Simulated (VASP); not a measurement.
# Zn36H9C3NO36 in VASP: single point with PBE+D3(BJ)

Aim: the single point of Zn36H9C3NO36 with PBE+D3(BJ).

Everything below comes from runs of VASP 6.6.1. Logs are shortened: lines on timing, memory, paths and dates and some standing lists are left out, and cuts for length are marked.

**1. The cell of the first run**

The cell holds a slab with vacuum, 85 atoms: a = 9.750 Å, b = 10.414 Å, c = 22.067 Å, α = 90.00°, β = 90.00°, γ = 90.00°.

**2. Single point, PBE+D3(BJ)**

INCAR reads:

```
ALGO = Normal
EDIFF = 1E-6
ENCUT = 520
GGA = PE
GGA_COMPAT = False
ISIF = 2
ISMEAR = 0
IVDW = 12
LASPH = True
LCHARG = False
LREAL = Auto
LWAVE = False
NBANDS = 385
NCORE = 4
NELM = 120
NELMDL = -8
PREC = Accurate
SIGMA = 0.03
```

KPOINTS reads:

```
k-points
0
Gamma
  1 1 1
```

POSCAR reads:

```
Zn36H9C3NO36
1.0
    9.7500000000      0.0000000000      0.0000000000
    0.0000000000     10.4140000000      0.0000000000
    0.0000000000      0.0000000000     22.0673593120
Zn O N C H
36 36 1 3 9
Direct
    0.1666666700      0.0000000000      0.1132895000
    0.0000000000      0.2500000000      0.1558045100
   -0.0009009500      0.0021483700      0.2428002600
    0.1661537400      0.2535515000      0.2819184200
    0.1663341600      0.0006281700      0.3734184900
    0.0002844000      0.2739247300      0.3980620500
    0.1666666700      0.5000000000      0.1132895000
    0.0000000000      0.7500000000      0.1558045100
   -0.0001664500      0.5036624100      0.2428366600
    0.1697391500      0.7537391200      0.2843111300
    0.1672703200      0.5054558600      0.3734531500
    0.0019702400      0.7717045900      0.3968863300
    0.5000000000      0.0000000000      0.1132895000
    0.3333333300      0.2500000000      0.1558045100
    0.3331848100      0.0019655900      0.2429154200
    0.5004257900      0.2533126700      0.2819381200
    0.4994343800      0.0006727400      0.3736892700
    0.3330763900      0.2683713000      0.3966100700
    0.5000000000      0.5000000000      0.1132895000
    0.3333333300      0.7500000000      0.1558045100
    0.3333556700      0.5027055200      0.2426658700
    0.4972551500      0.7539700100      0.2840717100
    0.4993274600      0.5050109400      0.3732392700
    0.3348792700      0.7642475600      0.4144617000
    0.8333333300      0.0000000000      0.1132895000
    0.6666666700      0.2500000000      0.1558045100
    0.6672634000      0.0021280300      0.2428127000
    0.8333008100      0.2541746400      0.2824365100
    0.8329525400      0.0036723200      0.3756316600
    0.6660936200      0.2740249200      0.3980248800
    0.8333333300      0.5000000000      0.1132895000
    0.6666666700      0.7500000000      0.1558045100
    0.6669805100      0.5036083300      0.2428367100
    0.8335430200      0.7541175300      0.2816381100
    0.8334831100      0.5039953400      0.3750614000
    0.6659240300      0.7716379100      0.3966942800
    0.1666666700      0.1885000000      0.1132895000
    0.0000000000      0.4385000000      0.1558045100
   -0.0006872700      0.1919739100      0.2427389100
    0.1664720400      0.4435930400      0.2847512500
    0.1646776900      0.1922239700      0.3696978600
    0.0012735400      0.4494308700      0.4144225000
    0.1666666700      0.6885000000      0.1132895000
    0.0000000000      0.9385000000      0.1558045100
    0.0017407600      0.6929904700      0.2432674100
    0.1658472100      0.9437588800      0.2840784600
    0.1708517700      0.6950109100      0.3713373300
   -0.0000307000      0.9469683300      0.4143862700
    0.5000000000      0.1885000000      0.1132895000
    0.3333333300      0.4385000000      0.1558045100
    0.3332687200      0.1919651100      0.2428332600
    0.5002201000      0.4433414700      0.2846608400
    0.5016172700      0.1921705000      0.3697711100
    0.3330761100      0.4442091800      0.4126242200
    0.5000000000      0.6885000000      0.1132895000
    0.3333333300      0.9385000000      0.1558045100
    0.3334180600      0.6916907800      0.2425118500
    0.5005646000      0.9439434600      0.2842205500
    0.4974739500      0.6945867300      0.3709726000
    0.3326460800      0.9478726300      0.4109784100
    0.8333333300      0.1885000000      0.1132895000
    0.6666666700      0.4385000000      0.1558045100
    0.6673177300      0.1919663600      0.2427310700
    0.8334106700      0.4442153600      0.2853541700
    0.8331830700      0.1941170400      0.3707456800
    0.6655343000      0.4494399700      0.4141794400
    0.8333333300      0.6885000000      0.1132895000
    0.6666666700      0.9385000000      0.1558045100
    0.6653203800      0.6929541900      0.2432417400
    0.8331663400      0.9441487800      0.2856948500
    0.8339680800      0.6937396100      0.3698604400
    0.6659761000      0.9467381000      0.4145393800
    0.3381089800      0.7207394100      0.5078847600
    0.1965481300      0.6894113700      0.5266210400
    0.4302411400      0.6127195200      0.5230325800
    0.3846399900      0.8387937600      0.5389817000
    0.1615857600      0.6028183100      0.5028781700
    0.1916600000      0.6723727400      0.5759710400
    0.1287893100      0.7703464300      0.5154759700
    0.3960703900      0.5264781100      0.4988302800
    0.4304888600      0.5958089200      0.5724366300
    0.5350915600      0.6354073200      0.5085375100
    0.3181872000      0.9189448700      0.5259851800
    0.4893056500      0.8619821800      0.5243980200
    0.3829269800      0.8248035900      0.5885611500
```

Potentials or basis: VASP PAW PBE potentials, release 64 (Zn, O, N, C, H).

Run with:

```bash
> cat potpaw_PBE.64/Zn/POTCAR potpaw_PBE.64/O/POTCAR potpaw_PBE.64/N/POTCAR potpaw_PBE.64/C/POTCAR potpaw_PBE.64/H/POTCAR > POTCAR
> mpirun -np 4 vasp_gam > vasp.out
```

OUTCAR:

```text
EDIFF = 1E-6
   ENCUT = 520
   GGA = PE
   ISIF = 2
   ISMEAR = 0
   IVDW = 12
   LASPH = True
   LREAL = Auto
   NELM = 120
   NELMDL = -8
   PREC = Accurate
 IVDW          = 12

 ion  position               nearest neighbor table
   1  0.167  0.000  0.113-  37 1.96  56 1.98  44 1.98
   2  0.000  0.250  0.156-  38 1.96  37 1.98  61 1.98  39 2.01
   3  0.999  0.002  0.243-  46 1.96  70 1.97  39 1.98  44 2.03
   4  0.166  0.254  0.282-  39 1.95  51 1.95  40 1.98  41 2.04  18 3.01   6 3.04
   5  0.166  0.001  0.373-  60 1.90  48 1.94  41 2.00  46 2.06  12 2.92
   6  0.000  0.274  0.398-  42 1.86  41 1.92  65 1.93  35 2.94  11 2.96  28 3.03   4 3.04
   7  0.167  0.500  0.113-  43 1.96  50 1.98  38 1.98
   8  0.000  0.750  0.156-  44 1.96  43 1.98  67 1.98  45 2.02
   9  1.000  0.504  0.243-  40 1.97  45 1.97  64 1.97  38 2.04
  10  0.170  0.754  0.284-  57 1.95  45 1.98  46 1.98  47 2.02  12 2.98
  11  0.167  0.505  0.373-  54 1.94  42 1.94  47 1.97  40 2.06   6 2.96  18 3.00
  12  0.002  0.772  0.397-  48 1.87  47 1.91  71 1.92   5 2.92  29 2.96  10 2.98  34 3.03
  13  0.500  0.000  0.113-  49 1.96  56 1.98  68 1.98
  14  0.333  0.250  0.156-  50 1.96  37 1.98  49 1.98  51 2.01
  15  0.333  0.002  0.243-  46 1.96  58 1.96  51 1.98  56 2.03
  16  0.500  0.253  0.282-  63 1.95  51 1.95  52 1.98  53 2.04  18 3.02  30 3.04
  17  0.499  0.001  0.374-  60 1.90  72 1.94  53 2.00  58 2.06  36 2.93
[... 54 lines left out ...]
  72  0.666  0.947  0.415-  36 1.87  29 1.93  17 1.94
  73  0.338  0.721  0.508-  74 1.48  75 1.48  76 1.48  24 2.11
  74  0.197  0.689  0.527-  77 1.10  79 1.10  78 1.10  73 1.48
  75  0.430  0.613  0.523-  80 1.10  82 1.10  81 1.10  73 1.48
  76  0.385  0.839  0.539-  83 1.09  84 1.10  85 1.10  73 1.48
  77  0.162  0.603  0.503-  74 1.10
  78  0.192  0.672  0.576-  74 1.10
  79  0.129  0.770  0.515-  74 1.10
  80  0.396  0.526  0.499-  75 1.10
  81  0.430  0.596  0.572-  75 1.10
  82  0.535  0.635  0.509-  75 1.10
  83  0.318  0.919  0.526-  76 1.09
  84  0.489  0.862  0.524-  76 1.10
  85  0.383  0.825  0.589-  76 1.10

  LATTYP: Found a simple orthorhombic cell.
 ALAT       =     9.7500000000
 B/A-ratio  =     1.0681025641
 C/A-ratio  =     2.2633189038

  Lattice vectors:

 A1 = (   9.7500000000,   0.0000000000,   0.0000000000)
 A2 = (   0.0000000000,  10.4140000000,   0.0000000000)
 A3 = (   0.0000000000,   0.0000000000,  22.0673593120)

Analysis of symmetry for initial positions (statically):
=====================================================================
 Subroutine PRICEL returns:
 Original cell was already a primitive cell.

 Routine SETGRP: Setting up the symmetry group for a
 simple orthorhombic supercell.

 Subroutine GETGRP returns: Found  1 space group operations
 (whereof  1 operations were pure point group operations)
 out of a pool of  8 trial point group operations.

The static configuration has the point symmetry C_1 .

Analysis of symmetry for dynamics (positions and initial velocities):
=====================================================================
 Subroutine PRICEL returns:
 Original cell was already a primitive cell.

 Routine SETGRP: Setting up the symmetry group for a
 simple orthorhombic supercell.

 Subroutine GETGRP returns: Found  1 space group operations
 (whereof  1 operations were pure point group operations)
 out of a pool of  8 trial point group operations.

The dynamic configuration has the point symmetry C_1 .

 Subroutine INISYM returns: Found  1 space group operations
 (whereof  1 operations are pure point group operations),
 and found     1 'primitive' translations

[... 210 lines left out ...]
 Subroutine IBZKPT returns following result:
 ===========================================

 Found      1 irreducible k-points:

 Following reciprocal coordinates:
            Coordinates               Weight
  0.000000  0.000000  0.000000      1.000000
   k-points           NKPTS =      1   k-points in BZ     NKDIM =      1   number of bands    NBANDS=    385
   number of dos      NEDOS =    301   number of ions     NIONS =     85
   total plane-waves  NPLWV = ******
   dimension x,y,z NGX =    80 NGY =   80 NGZ =  168
   dimension x,y,z NGXF=   160 NGYF=  160 NGZF=  336
   ions per type =              36  36   1   3   9
   NGX,Y,Z   is equivalent  to a cutoff of  13.64, 12.77, 12.66 a.u.
   NGXF,Y,Z  is equivalent  to a cutoff of  27.28, 25.54, 25.31 a.u.
 SYSTEM =  unknown system
   PREC   = accura    normal or accurate (medium, high low for compatibility)
   ISTART =      0    job   : 0-new  1-cont  2-samecut
   ICHARG =      2    charge: 1-file 2-atom 10-const
   ISPIN  =      1    spin polarized calculation?
   LNONCOLLINEAR =      F non collinear calculations
   LSORBIT =      F    spin-orbit coupling
   LASPH  =      T    aspherical Exc in radial PAW
   ENCUT  =  520.0 eV  38.22 Ry    6.18 a.u.  18.13 19.36 41.03*2*pi/ulx,y,z
   NELM   =    120;   NELMIN=  2; NELMDL= -8     # of ELM steps
   EDIFF  = 0.1E-05   stopping-criterion for ELM
   LREAL  =      T    real-space projection
   EDIFFG = 0.1E-04   stopping-criterion for IOM
   NSW    =      0    number of steps for IOM
   IBRION =     -1    ionic relax: 0-MD 1-quasi-New 2-CG
   NFREE  =      0    steps in history (QN), initial steepest desc. (CG)
   ISIF   =      2    stress and relaxation
   ISYM   =      2    0-nonsym 1-usesym 2-fastsym
   POTIM  = 0.5000    time-step for ionic-motion
   TEBEG  =    0.0;   TEEND  =   0.0 temperature during run
   PSTRESS=    0.0 pullay stress
   NELECT =     674.0000    total number of electrons
   NUPDOWN=      -1.0000    fix difference up-down
   EMIN   =  10.00;   EMAX   =-10.00  energy-range for DOS
   EFERMI =   0.00;   METHOD = LEGACY
   ISMEAR =     0;   SIGMA  =   0.03  broadening in eV -4-tet -1-fermi 0-gaus
   EFERMI_NEDOS =   21; number of points for ismear=-14 and -15
   IALGO  =     38    algorithm
   IMIX   =      4    mixing-type and parameters
     AMIX     =   0.40;   BMIX     =  1.00
     AMIX_MAG =   1.60;   BMIX_MAG =  1.00
  volume/ion in A,a.u.               =      26.36       177.89
  Fermi-wavevector in a.u.,A,eV,Ry     =   1.096909  2.072857 16.370658  1.203209
  Thomas-Fermi vector in A             =   2.233260
   LORBIT       =      0    0 simple, 1 ext, 2 COOP (PROOUT), +10 PAW based schemes
   GGA     = PE    functional components
   LHFCALC =     F    Hartree Fock is set to
   AEXX    =    0.0000 exact exchange contribution
   IVDW    =    12    specifies the selected vdW correction
   LEPSILON=     F    determine dielectric tensor
   LRPA    =     F    only Hartree local field effects (RPA)
 non-spin polarized calculation
 Gauss-broadening in eV      SIGMA  =   0.03
  energy-cutoff  :      520.00
  volume of cell :     2240.64
 maximum number of plane-waves:     30177
 NGX is ok and might be reduce to    80
   NGX = 37   NGY = 39   NGZ = 83

 number of electron     674.0000030 magnetization

 Free energy of the ion-electron system (eV)
  ---------------------------------------------------
  ext. energy  EPLUGINS =         0.00000000
  ---------------------------------------------------
  free energy    TOTEN  =      -376.52388587 eV

  energy without entropy =     -376.52388587  energy(sigma->0) =     -376.52388587

 E-fermi :  -2.0698     XC(G=0):  -5.1583

 val. band max:       -2.2866744616   @ k =   0.0000   0.0000   0.0000
 cond. band min:      -1.5855677485   @ k =   0.0000   0.0000   0.0000
 fundamental gap:      0.7011067132
 Fermi energy:        -2.0698070397

 k-point     1 :       0.0000    0.0000    0.0000
  band No.  band energies     occupation
      1     -21.2697      2.00000
      2     -20.6070      2.00000
      3     -20.4478      2.00000
      4     -20.4010      2.00000
      5     -20.3325      2.00000
      6     -20.3240      2.00000
[... 341 lines left out ...]
    348       1.4738      0.00000
    349       1.5682      0.00000
 [bands above 349 left out]

------------------------ aborting loop because EDIFF is reached ----------------------------------------

 Edisp (eV)  -13.06447

 E8    (eV) :    -5.0128

  FORCE on cell =-STRESS in cart. coord.  units (eV):
  Direction    XX          YY          ZZ          XY          YZ          ZX
  --------------------------------------------------------------------------------------
  -------------------------------------------------------------------------------------
  Total      17.16616     8.11071    -4.35602    -0.06248    -3.41767    -0.01577
  in kB      12.27471     5.79958    -3.11478    -0.04468    -2.44382    -0.01128
  external pressure =        4.99 kB  Pullay stress =        0.00 kB

 VOLUME and BASIS-vectors are now :
 -----------------------------------------------------------------------------
  energy-cutoff  :      520.00
  volume of cell :     2240.64
      direct lattice vectors                 reciprocal lattice vectors
     9.750000000  0.000000000  0.000000000     0.102564103  0.000000000  0.000000000
     0.000000000 10.414000000  0.000000000     0.000000000  0.096024582  0.000000000
     0.000000000  0.000000000 22.067359312     0.000000000  0.000000000  0.045315798

 POSITION                                       TOTAL-FORCE (eV/Angst)
 -----------------------------------------------------------------------------------
      1.62500      0.00000      2.50000         0.008395      1.116550      1.102458
      0.00000      2.60350      3.43819        -0.006662     -0.801948     -0.662815
      9.74122      0.02237      5.35796        -0.002003     -0.002019     -0.027010
      1.62000      2.64049      6.22120        -0.002323     -0.000084      0.019834
      1.62176      0.00654      8.24036        -0.009453      0.005515     -0.032308
      0.00277      2.85265      8.78418         0.001361     -0.040698      0.036371
[... 77 lines left out ...]
      4.77073      8.97668     11.57208         0.015613      0.006081     -0.002442
      3.73354      8.58950     12.98799        -0.001767     -0.001654      0.019529
 -----------------------------------------------------------------------------------
    total drift:                               -0.020586      0.020443      0.038573

  FREE ENERGIE OF THE ION-ELECTRON SYSTEM (eV)
  ---------------------------------------------------
  free  energy   TOTEN  =      -389.5883569453 eV

  energy  without entropy=     -389.5883569453  energy(sigma->0) =     -389.58835695
```

It took 21 min on 4 MPI ranks of AMD EPYC 7R43 (Zen 3), shared host; peak memory 0.62 GiB.

What came out:

```yaml
Free_energy: -389.5884 eV
Largest_force: 1.580 eV/Å
Band_gap_on_the_k_mesh: 0.70 eV
Dispersion_energy_per_atom: -0.154 eV
```

Forces in eV/Å, atoms in the order of the input:
```
Zn   0.008  1.117  1.102
Zn  -0.007 -0.802 -0.663
Zn  -0.002 -0.002 -0.027
Zn  -0.002  0.000  0.020
Zn  -0.009  0.006 -0.032
Zn   0.001 -0.041  0.036
Zn   0.001  1.146  1.088
Zn   0.043 -0.804 -0.592
Zn  -0.003 -0.008 -0.029
Zn  -0.002 -0.002  0.009
Zn  -0.009 -0.006 -0.035
Zn  -0.001 -0.039  0.031
Zn  -0.009  1.116  1.102
Zn   0.000 -0.807 -0.658
Zn   0.006  0.008 -0.034
Zn   0.003 -0.003  0.019
Zn   0.010  0.000 -0.033
Zn   0.001 -0.037  0.035
Zn  -0.001  1.145  1.088
Zn  -0.002 -0.792 -0.628
Zn   0.000 -0.005 -0.026
Zn   0.004 -0.007  0.011
Zn   0.003 -0.003 -0.030
Zn   0.003 -0.047  0.059
Zn   0.001  1.127  1.084
Zn   0.007 -0.802 -0.663
Zn   0.001  0.002 -0.027
Zn   0.002 -0.001  0.027
Zn   0.001  0.001 -0.030
Zn  -0.002 -0.058  0.031
Zn   0.001  1.123  1.089
Zn  -0.038 -0.804 -0.595
Zn  -0.002 -0.007 -0.027
Zn   0.000 -0.003  0.022
Zn   0.000  0.001 -0.032
Zn   0.008 -0.033  0.037
O   -0.001 -0.509  0.073
O   -0.008  0.206 -0.576
O   -0.001 -0.002 -0.017
O    0.004  0.007  0.038
O   -0.006 -0.042 -0.021
O    0.005  0.067  0.092
O   -0.011 -0.534  0.051
O   -0.029  0.195 -0.629
O    0.010  0.005 -0.011
O   -0.002  0.008  0.036
O    0.029 -0.015 -0.016
O   -0.001  0.071  0.088
O    0.002 -0.510  0.073
O    0.001  0.178 -0.620
O   -0.004 -0.004 -0.018
O   -0.002  0.011  0.039
O    0.007 -0.033 -0.017
O    0.000  0.065  0.086
O    0.014 -0.535  0.051
O    0.002  0.203 -0.642
O   -0.002  0.000 -0.017
O    0.000  0.010  0.043
O   -0.036 -0.018 -0.017
O   -0.002  0.045  0.071
O   -0.001 -0.514  0.064
O    0.009  0.207 -0.580
O    0.002 -0.004 -0.021
O    0.000  0.010  0.040
O   -0.003 -0.027 -0.018
O   -0.002  0.071  0.090
O    0.001 -0.523  0.088
O    0.024  0.196 -0.629
O   -0.005  0.004 -0.014
O    0.002  0.014  0.041
O   -0.005 -0.037 -0.020
O    0.001  0.070  0.085
N   -0.003 -0.008 -0.023
C   -0.031 -0.013 -0.005
C    0.026 -0.025  0.017
C    0.002  0.029  0.002
H   -0.009 -0.017 -0.011
H   -0.002 -0.001  0.016
H   -0.011  0.015  0.001
H   -0.009 -0.017 -0.022
H    0.001  0.002  0.019
H    0.019 -0.002 -0.009
H   -0.008  0.016 -0.001
H    0.016  0.006 -0.002
H   -0.002 -0.002  0.020
```

Levels at points of the mesh, in eV from the valence-band top:
```
           k point  band 334  band 335  band 336  band 337  band 338  band 339  band 340  band 341
(0.00, 0.00, 0.00)     -0.35     -0.23     -0.16      0.00      0.70      1.80      2.25      2.68
```

Caveat: the k points lie up to 0.64 Å⁻¹ apart.
